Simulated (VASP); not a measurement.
**Cu16O: single point with PBE+D3(BJ)**

Cu16O, a slab with vacuum:

```
CELL_PARAMETERS angstrom
5.10531 0.00000 0.00000
0.00000 5.10531 0.00000
0.00000 0.00000 21.91500
ATOMIC_POSITIONS crystal
Cu 0.25000 0.25000 0.11408
Cu 0.75000 0.25000 0.11408
Cu 0.25000 0.75000 0.11408
Cu 0.75000 0.75000 0.11408
Cu 0.00000 0.00000 0.19644
Cu 0.50000 0.00000 0.19644
Cu 0.00000 0.50000 0.19644
Cu 0.50000 0.50000 0.19644
Cu 0.25000 0.25000 0.27384
Cu 0.75000 0.24997 0.27699
Cu 0.25000 0.75002 0.27700
Cu 0.75001 0.74998 0.28022
Cu 0.99749 0.99746 0.35861
Cu 0.50252 0.99746 0.35858
Cu 0.99754 0.50249 0.35859
Cu 0.50259 0.50253 0.35857
O 0.25014 0.25002 0.39499
```

* Program: VASP 6.6.1
* Task: single point
* Functional: PBE
* Dispersion: D3(BJ)
* Potentials or basis: VASP PAW PBE potentials, release 64 (Cu, O)
* Cutoff: 520 eV
* k mesh: 2 × 2 × 1
* Occupations: methfessel-paxton, width 0.1 eV
* Spin: no spin polarisation

```json
{
  "Largest force": "0.263 eV/Å",
  "Band gap on the k mesh": "zero (bands 91 and 92 overlap by 0.90 eV)",
  "Dispersion energy per atom": "-0.395 eV"
}
```

Forces in eV/Å, atoms in the order of the input:
```
Cu   0.000  0.000  0.083
Cu   0.000  0.000  0.117
Cu   0.000  0.000  0.117
Cu   0.000  0.000  0.163
Cu  -0.059 -0.059 -0.249
Cu   0.059 -0.059 -0.249
Cu  -0.059  0.059 -0.249
Cu   0.059  0.059 -0.249
Cu   0.000  0.000  0.104
Cu   0.001  0.000  0.123
Cu   0.000  0.000  0.123
Cu   0.001  0.001  0.137
Cu   0.012  0.012  0.031
Cu  -0.010  0.011  0.032
Cu   0.011 -0.011  0.031
Cu  -0.012 -0.012  0.033
O   -0.003 -0.001 -0.098
```

Levels at points of the mesh, in eV from the Fermi level:
| k point | band 89 | band 90 | band 91 | band 92 | band 93 | band 94 |
| --- | --- | --- | --- | --- | --- | --- |
| (0.00, 0.00, 0.00) | -0.24 | -0.23 | -0.23 | 0.00 | 0.00 | 0.04 |
| (0.50, 0.00, 0.00) | -0.51 | -0.05 | 0.81 | 0.89 | 0.97 | 1.02 |
| (0.00, 0.50, 0.00) | -0.51 | -0.05 | 0.81 | 0.89 | 0.97 | 1.02 |
| (0.50, 0.50, 0.00) | -0.96 | -0.32 | -0.32 | -0.08 | 0.41 | 1.31 |

Run time: 24 min on 1 thread of Oxide Virtual Turin-like Processor, on a shared host, peak memory 0.6 GiB.

Caveat: the k points lie up to 0.62 Å⁻¹ apart, too coarse for converged energies and pressures of a metal; there is no dipole correction, which matters where the two faces differ. With open d or f shells a metallic result of PBE can be an artefact of self-interaction; +U or a hybrid may open a gap.
